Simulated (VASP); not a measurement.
Set up this calculation in VASP 6.6.1, as the native input.

```yaml
Task: single point
Functional: r2SCAN
Potentials_or_basis: VASP PAW PBE potentials, release 64 (H)
Cutoff: 520 eV
k_mesh: 1 × 1 × 1
Occupations: gaussian, width 0.01 eV
Spin: no spin polarisation
Dipole_correction: no
Further_INCAR_settings: ALGO = Normal; EDIFF = 1e-06; NBANDS = 8
```

The system is H2, in a box.

```
H
1.0
    12.00000    0.00000    0.00000
     0.00000   12.50000    0.00000
     0.00000    0.00000   13.00000
H
2
Cartesian
  5.4000 5.8750 6.1291
  5.4000 5.8750 6.8709
```

One way to write it, as run:

POSCAR

```
H
1.0
   12.0000000000      0.0000000000      0.0000000000
    0.0000000000     12.5000000000      0.0000000000
    0.0000000000      0.0000000000     13.0000000000
H
2
Direct
    0.4500000000      0.4700000000      0.4714686280
    0.4500000000      0.4700000000      0.5285313720
```

INCAR.step1

```
SYSTEM = H
ALGO     = Normal         ! electronic algorithm
EDIFF    = 1E-4           ! SCF threshold, eV
ENCUT    = 520            ! plane-wave cutoff, eV
GGA      = PE             ! functional
ISMEAR   = 0              ! smearing method
LASPH    = .True.         ! aspherical terms in the spheres
LCHARG   = .False.        ! write CHGCAR
LREAL    = .False.        ! projectors in reciprocal space
LWAVE    = .True.         ! write WAVECAR
NBANDS   = 8              ! bands
NELM     = 100            ! most SCF steps
PREC     = Accurate       ! precision mode
SIGMA    = 0.01           ! smearing width, eV
```

INCAR.step2

```
SYSTEM = H
ALGO     = Normal         ! electronic algorithm
EDIFF    = 1E-6           ! SCF threshold, eV
ENCUT    = 520            ! plane-wave cutoff, eV
ISIF     = 2              ! what is computed and relaxed
ISMEAR   = 0              ! smearing method
ISTART   = 1            
LASPH    = .True.         ! aspherical terms in the spheres
LCHARG   = .True.         ! write CHGCAR
LELF     = .True.         ! ELF
LMIXTAU  = .True.       
LREAL    = .False.        ! projectors in reciprocal space
LVHAR    = .True.       
LWAVE    = .False.        ! write WAVECAR
METAGGA  = R2SCAN         ! meta-GGA
NBANDS   = 8              ! bands
NELM     = 100            ! most SCF steps
PREC     = Accurate       ! precision mode
SIGMA    = 0.01           ! smearing width, eV
```

KPOINTS

```
k-points
0
Gamma
  1 1 1
  0 0 0
```

Potentials or basis: VASP PAW PBE potentials, release 64 (H).

The run is started by

```console
$ cat potpaw_PBE.64/H/POTCAR > POTCAR
$ cp INCAR.step1 INCAR
$ mpirun -np 1 vasp_gam > vasp.out
$ cp INCAR.step2 INCAR
$ mpirun -np 1 vasp_gam > vasp.out
```

It gave:

The largest force is 0.015 eV/Å and the gap between the frontier levels is 10.90 eV.

Caveat: the PAW data sets were made with another functional, which shifts forces and pressure a little.

Run time: 5.1 min on 1 thread of Intel(R) Xeon(R) 6975P-C (Granite Rapids), on a shared host, peak memory 1.5 GiB.
